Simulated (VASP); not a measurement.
Al2InSb3, 6 atoms in the cell. It takes space group P3m1 (No. 156, trigonal). Conventional cell: a = 4.538 Å, b = 4.538 Å, c = 11.136 Å, α = 90.00°, β = 90.00°, γ = 120.00°. Within 3.6 Å of Al (site symmetry 3m) lie 4 Sb at 2.71 to 2.76 Å. Within 3.6 Å of Al (site symmetry 3m) lie 4 Sb at 2.73 to 2.76 Å. Within 3.7 Å of In (site symmetry 3m) lie 4 Sb at 2.83 to 2.89 Å. Sb (site symmetry 3m) has 3 Al at 2.76 Å and 1 In at 2.89 Å within 3.6 Å. Sb (site symmetry 3m) has 1 Al at 2.71 Å and 3 In at 2.83 Å within 3.6 Å. Within 3.6 Å of Sb (site symmetry 3m) lie 4 Al at 2.73 to 2.76 Å. 

```yaml
Program: VASP 6.6.1
Task: relaxation of shape and atoms at fixed volume
Functional: PBE
Potentials_or_basis: VASP PAW PBE potentials, release 64 (Al, In_d, Sb)
Cutoff: 600 eV
k_mesh: 12 × 12 × 4
Occupations: gaussian, width 0.02 eV
Spin: no spin polarisation
Dipole_correction: no
Further_INCAR_settings: ALGO = Normal; EDIFF = 1e-06; IBRION = 2; EDIFFG = -0.01; NSW = 50; ISIF = 4
```

Potentials or basis: VASP PAW PBE potentials, release 64 (Al, In_d, Sb).

Launch:

```sh
$ cat potpaw_PBE.64/Al/POTCAR potpaw_PBE.64/In_d/POTCAR potpaw_PBE.64/Sb/POTCAR > POTCAR
$ mpirun -np 1 vasp_std > vasp.out
```

Hardware: 1 thread of Oxide Virtual Turin-like Processor, with other jobs on the host.

Task: Estimate the wall time of this run.

Result: Wall time 15 min on 1 thread of Oxide Virtual Turin-like Processor, on a shared host, peak memory 0.59 GiB. Counts: scf iterations 26, k points 69, ion steps 4.
